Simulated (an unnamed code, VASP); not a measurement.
Two plane-wave programs on HfSnO4

File INCAR:

```
SYSTEM = HfSnO4
PREC = Accurate
ENCUT = 520
EDIFF = 1E-7
ISMEAR = 0
SIGMA = 0.1
LREAL = .FALSE.
LASPH = .TRUE.
NELM = 80
ALGO = Normal
ISIF = 2
LWAVE = .FALSE.
LCHARG = .FALSE.
GGA = PE
NBANDS = 33
```

KPOINTS

```
regular mesh
0
G
  4 6 4
  0 0 0
```

POSCAR

```
HfSnO4
1.0
    4.9602313400      0.0000000000      0.0000000000
    0.0000000000      3.3574749700      0.0000000000
    0.0000000000      0.0000000000      5.0416358400
Hf Sn O
1 1 4
Direct
    0.0000000000      0.0000000000      0.0000000000
    0.5000000000      0.5000000000      0.5000000000
    0.2918550100      0.0000000000      0.3210420000
    0.7918550100      0.5000000000      0.1789580000
    0.2081449900      0.5000000000      0.8210420000
    0.7081449900      0.0000000000      0.6789580000
```

Input for the unnamed code:

```yaml
crystal:
  lattice:
    - [4.96023134, 0.0, 0.0]
    - [0.0, 3.35747497, 0.0]
    - [0.0, 0.0, 5.04163584]
  atoms:
    - { symbol: Hf, position: [0.0, 0.0, 0.0] }
    - { symbol: Sn, position: [0.5, 0.5, 0.5] }
    - { symbol: O, position: [0.29185501, 0.0, 0.321042] }
    - { symbol: O, position: [0.79185501, 0.5, 0.178958] }
    - { symbol: O, position: [0.20814499, 0.5, 0.821042] }
    - { symbol: O, position: [0.70814499, 0.0, 0.678958] }
basis:
  ecutwfc: 420
kpoints:
  mp_grid: { grid: [4, 6, 4] }
hamiltonian:
  xc: pbe
scf:
  occupations: { method: gaussian, width: 0.1 }
  lower_state_search: "off"
output:
  forces: true
  stress: true
  eigenvalues: true
```

Alike in both runs: task single point; functional PBE; k mesh 4 × 6 × 4; occupations gaussian, width 0.1 eV; no spin polarisation.

```csv
,VASP,unnamed code
version,VASP 6.6.1,unnamed code
potentials or method,"VASP PAW PBE potentials, release 64 (Hf_pv, Sn_d, O)","scalar-relativistic, plane waves, PAW"
plane-wave cutoff (eV),520,420
valence electrons in the cell,48,64
```

|  | VASP | unnamed code | unnamed code less VASP |
| --- | --- | --- | --- |
| gap on the k mesh at the Fermi level (eV) | 1.42 | 1.44 | +0.023 |
| least direct gap on the mesh (eV) | 1.42 | 1.44 | +0.023 |
| pressure (GPa) | -16.5 | -15.5 | +0.97 |
| traceless stress, the component that is largest in VASP (GPa) | -4.63 | -4.45 | +0.176 |
| rms of the force components (eV/Å) | 0.240 | 0.176 | -0.0633 |

Atom by atom the forces differ by 0.080 eV/Å (rms over components). VASP's potentials hold 48 valence electrons a cell and the unnamed code's 64, so a difference there can come from the potentials and not from the codes.

Neither program's run includes spin-orbit coupling.

Cost of the runs:

|  | unnamed code | VASP |
| --- | --- | --- |
| wall time | 2.6 s | not given |
| run on | 1 thread | 1 core |
| processor | AMD EPYC 9R45 (Zen 5) | AMD EPYC 9755 |
| launch command | `dft run input.yaml --threads 1 --pin off --max-ram 2560MiB --backend cpu --events-out ev --progress --plain --runs-dir out` | `mpirun -np 1 vasp_std > vasp.out` |

Each time is that of a single run on a host shared with other jobs, which can slow it. A run may also have computed things that aren't shown. The unnamed code was a development build. These times show the scale of the cost.
